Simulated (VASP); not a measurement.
Write the native input for VASP 6.6.1 that does the following.

- Task: single point
- Functional: PBE
- Potentials or basis: VASP PAW PBE potentials, release 64 (Ho_3, O), 4f in core
- Cutoff: 600 eV
- k mesh: 10 × 10 × 10
- Occupations: gaussian, width 0.1 eV
- Spin: no spin polarisation
- Dipole correction: no
- Further INCAR settings: ALGO = Normal; EDIFF = 1e-06; NBANDS = 33

The structure of Ho2O lies in POSCAR:

```
Ho2O
1.0
   -2.3591844461      2.3591844461      5.2604851876
    2.3591844461     -2.3591844461      5.2604851876
    2.3591844461      2.3591844461     -5.2604851876
Ho O
4 2
Direct
    0.0147811055      0.5147811055      0.5000000000
    0.4852188945      0.9852188945      0.5000000000
    0.2647811055      0.2647811055      0.0000000000
    0.7352188945      0.7352188945      0.0000000000
    0.2500000000      0.7500000000      0.5000000000
    0.5000000000      0.5000000000      0.0000000000
```

The cell was generated, and may not be a known phase.

These files were run (other wordings do the same):

INCAR

```
  PREC = Accurate
  ENCUT = 600
  EDIFF = 1E-6
  ISMEAR = 0
  SIGMA = 0.1
  LREAL = F
  LASPH = T
  NELM = 200
  ALGO = Normal
  ISIF = 2
  LWAVE = F
  LCHARG = F
  GGA = PE
  NBANDS = 33
  GGA_COMPAT = F
  LMAXMIX = 6
```

KPOINTS

```
Automatic mesh
0
Gamma
  10 10 10
```

Potentials or basis: VASP PAW PBE potentials, release 64 (Ho_3, O), 4f in core.

Launch:

```bash
$ cat potpaw_PBE.64/Ho_3/POTCAR potpaw_PBE.64/O/POTCAR > POTCAR
$ mpirun -np 1 vasp_std > vasp.out
```

Results of the run:

| Property | Result |
| --- | --- |
| Pressure | 0.7 GPa |
| Largest force | 0.009 eV/Å |
| Band gap on the k mesh | zero (bands 24 and 25 overlap by 1.43 eV) |

Caveat: spin-orbit coupling is left out, which moves the levels of the heavy elements; the 4f electrons are frozen in the core, so they carry no moment and show no levels; the run has no spin polarisation.

Run time: 7.7 min on 1 thread of Intel(R) Xeon(R) 6975P-C (Granite Rapids), on a shared host, peak memory 0.6 GiB.
